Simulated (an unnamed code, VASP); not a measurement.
**One calculation of BiS, two programs**

```
Bi S
1.0
     4.00294    0.00000    0.00000
     0.00000    4.00294    0.00000
     0.00000    0.00000    4.00294
Bi S
1 1
Direct
  0.50000 0.50000 0.50000
  0.00000 0.00000 0.00000
```

Alike in both runs: task relaxation of cell and atoms; functional PBEsol-based global hybrid; k mesh 4 × 4 × 4; occupations fermi-dirac, width 0.05 eV; no spin polarisation.

```csv
,VASP,unnamed code
version,VASP 6.6.1,unnamed code
potentials or method,"VASP PAW PBE potentials, release 64 (Bi_d, S)",unnamed-code PAW
plane-wave cutoff (eV),600,420
valence electrons in the cell,21,21
```

```csv
,VASP,unnamed code,unnamed code less VASP
"gap on the k mesh at the Fermi level, each at its own relaxed structure (eV)",none,none,-
relaxed volume (Å³/atom),21.43,21.47,+0.038
relaxed cell length with the largest relative difference (Å),3.499,3.502,+0.0021
```

VASP's potentials were made for PBE, not for PBEsol-based global hybrid. A gap of «none» marks a metal or a gap that the smearing closes.

The k mesh is coarse, so the values compare programs but aren't converged. Neither program's run includes spin-orbit coupling. Noted on VASP's run: the volume moved by over 15 %. Noted on the unnamed code's run: the volume moved by over 15 %; the plane-wave basis is chosen anew once the cell has moved, so the energies of steps on either side of that aren't comparable.

Run times:

|  | VASP | unnamed code |
| --- | --- | --- |
| wall time | not given | 51 s |
| run on | 1 core | 2 threads |
| processor | Intel Xeon Platinum 8259CL (Skylake/Cascade Lake) | AMD EPYC 7R13 (Zen 3) |
| GPUs | none | 1 NVIDIA H100 GPU |
| launch command | `mpirun -np 1 vasp_std > vasp.out` | not recorded |

Each run was timed once on a host shared with other jobs, which can slow it. The unnamed code's time covers its whole relaxation, of 8 steps. The unnamed code was a development build. These times show the scale of the cost.
